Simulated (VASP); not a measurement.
Set up this calculation in VASP 6.6.1, as the native input.

```yaml
Task: single point
Functional: PBE
Potentials_or_basis: VASP PAW PBE potentials, release 64 (Hf_pv, H)
Cutoff: 500 eV
k_mesh: 5 × 5 × 5
Occupations: gaussian, width 0.2 eV
Spin: no spin polarisation
Dipole_correction: no
Further_INCAR_settings: ALGO = Normal; EDIFF = 1e-06; NBANDS = 24
```

The structure of Hf3H lies in POSCAR:

```
Hf3H
1.0
    4.2253657650      0.0000000000      0.0000000000
    0.0000000000      4.2253657650      0.0000000000
    0.0000000000      0.0000000000      4.2253657650
Hf H
3 1
Direct
    0.0000000000      0.5000000000      0.5000000000
    0.5000000000      0.0000000000      0.5000000000
    0.5000000000      0.5000000000      0.0000000000
    0.0000000000      0.0000000000      0.0000000000
```

The input as run:

INCAR

```
ALGO = Normal
EDIFF = 1E-6
ENCUT = 500
GGA = PE
GGA_COMPAT = F
ISIF = 2
ISMEAR = 0
LASPH = T
LCHARG = F
LREAL = F
LWAVE = F
NBANDS = 24
NELM = 120
PREC = Accurate
SIGMA = 0.2
```

KPOINTS

```
k-points
0
Gamma
  5 5 5
```

Potentials or basis: VASP PAW PBE potentials, release 64 (Hf_pv, H).

Launch:

```bash
$ cat potpaw_PBE.64/Hf_pv/POTCAR potpaw_PBE.64/H/POTCAR > POTCAR
$ mpirun -np 1 vasp_std > vasp.out
```

Results of the run:

| Property | Result |
| --- | --- |
| Pressure | -0.2 GPa |

It took 27 s on 1 thread of AMD EPYC 7R13, on a shared host, peak memory 0.15 GiB.
